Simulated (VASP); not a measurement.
A run of VASP 6.6.1 is set up as follows.

The input POSCAR:

```
CaB2
1.0
    3.2218000781      0.0000000000      0.0000000000
   -1.6109000391      2.7901607136      0.0000000000
    0.0000000000      0.0000000000      4.0667671779
Ca B
1 2
Direct
    0.0000000000      0.0000000000      0.0000000000
    0.3333333333      0.6666666667      0.5000000000
    0.6666666667      0.3333333333      0.5000000000
```

INCAR.step1

```
SYSTEM = CaB2
PREC = Accurate
ENCUT = 600
ISMEAR = 0
SIGMA = 0.1
LREAL = .False.
LASPH = .True.
NELM = 100
GGA = PE
ALGO = Normal
EDIFF = 1E-4
LWAVE = .True.
LCHARG = .False.
```

Contents of INCAR.step2:

```
SYSTEM = CaB2
PREC = Accurate
ENCUT = 600
EDIFF = 1E-7
ISMEAR = 0
SIGMA = 0.1
LREAL = .False.
LASPH = .True.
NELM = 100
ALGO = Normal
ISIF = 3
LWAVE = .False.
LCHARG = .False.
METAGGA = R2SCAN
LMIXTAU = .True.
IBRION = 2
NSW = 80
EDIFFG = -0.01
ISTART = 1
```

Contents of KPOINTS:

```
regular mesh
0
Gamma
  15 15 10
  0 0 0
```

Potentials or basis: VASP PAW PBE potentials, release 64 (Ca_sv, B).

Command:

```sh
$ cat potpaw_PBE.64/Ca_sv/POTCAR potpaw_PBE.64/B/POTCAR > POTCAR
$ cp INCAR.step1 INCAR
$ mpirun -np 1 vasp_std > vasp.out
$ cp INCAR.step2 INCAR
$ mpirun -np 1 vasp_std > vasp.out
```

Q: What does it give for the band gap on the k mesh?

A: Zero (bands 8 and 9 overlap by 1.70 eV).

Q: What does it give for the relaxed cell?

A: a = 3.221 Å, b = 3.221 Å, c = 4.085 Å, α = 90.00°, β = 90.00°, γ = 120.00°.

Q: Predict the space group after relaxing (to 0.1 Å).

A: P6/mmm (No. 191).

Final structure:
```
Ca B
1.0
     3.22095    0.00000    0.00000
    -1.61048    2.78943    0.00000
     0.00000    0.00000    4.08534
Ca B
1 2
Direct
  0.00000 0.00000 0.00000
  0.33333 0.66667 0.50000
  0.66667 0.33333 0.50000
```

The r2SCAN cell relaxation behind this (3 atoms in its input) took 13 min (wall time) on one MPI rank of Intel Xeon Platinum 8259CL (Skylake/Cascade Lake). The host was shared with other jobs.
